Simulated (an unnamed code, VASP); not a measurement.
**One calculation of SnTe, two programs**

File POSCAR:

```
SnTe
1.0
    3.9047000000      0.0000000000      0.0000000000
    0.0000000000      3.9047000000      0.0000000000
    0.0000000000      0.0000000000      3.9047000000
Sn Te
1 1
Direct
    0.0000000000      0.0000000000      0.0000000000
    0.5000000000      0.5000000000      0.4743898379
```

INCAR.step1

```
SYSTEM = SnTe
PREC = Accurate
ENCUT = 550
ISMEAR = 0
SIGMA = 0.15
LREAL = .FALSE.
LASPH = .TRUE.
NELM = 120
NBANDS = 17
GGA = PE
ALGO = Normal
EDIFF = 1E-5
LWAVE = .TRUE.
LCHARG = .FALSE.
GGA_COMPAT = .FALSE.
```

Contents of INCAR.step2:

```
SYSTEM = SnTe
PREC = Accurate
ENCUT = 550
EDIFF = 1E-6
ISMEAR = 0
SIGMA = 0.15
LREAL = .FALSE.
LASPH = .TRUE.
NELM = 120
ALGO = Normal
ISIF = 2
LWAVE = .FALSE.
LCHARG = .FALSE.
METAGGA = R2SCAN
LMIXTAU = .TRUE.
NBANDS = 17
ISTART = 1
GGA_COMPAT = .FALSE.
```

Contents of KPOINTS:

```
regular mesh
0
G
  12 12 12
  0 0 0
```

Input for the unnamed code:

```yaml
crystal:
  lattice:
    - [3.9047, 0.0, 0.0]
    - [0.0, 3.9047, 0.0]
    - [0.0, 0.0, 3.9047]
  atoms:
    - { symbol: Sn, position: [0.0, 0.0, 0.0] }
    - { symbol: Te, position: [0.5, 0.5, 0.4743898379] }
basis:
  ecutwfc: 500
kpoints:
  mp_grid: { grid: [12, 12, 12] }
hamiltonian:
  xc: r2scan
scf:
  occupations: { method: gaussian, width: 0.15 }
output:
  forces: true
  stress: true
  eigenvalues: true
```

Change from the starting cell: all Te atoms moved -0.100 Å, as atom 2 along Cartesian [0 0 1].

Alike in both runs: task single point; functional r2SCAN; k mesh 12 × 12 × 12; occupations gaussian, width 0.15 eV; no spin polarisation.

|  | VASP | unnamed code |
| --- | --- | --- |
| version | VASP 6.6.1 | unnamed code |
| potentials or method | VASP PAW PBE potentials, release 64 (Sn_d, Te) | scalar-relativistic, plane waves, PAW |
| plane-wave cutoff (eV) | 550 | 500 |
| valence electrons in the cell | 20 | 30 |

```tsv
	VASP	unnamed code	unnamed code less VASP
gap on the k mesh at the Fermi level (eV)	none	none	-
pressure (GPa)	-0.6	-0.6	0.00
traceless stress, the component that is largest in VASP (GPa)	0.06	0.06	+0.001
rms of the force components (eV/Å)	0.070	0.071	+0.0012
```

VASP's potentials were made for PBE, not for r2SCAN. Atom by atom the forces differ by 0.001 eV/Å (rms over components). A gap of «none» marks a metal or a gap that the smearing closes. VASP's potentials hold 20 valence electrons a cell and the unnamed code's 30, so a difference there can come from the potentials and not from the codes.

Neither program's run includes spin-orbit coupling.
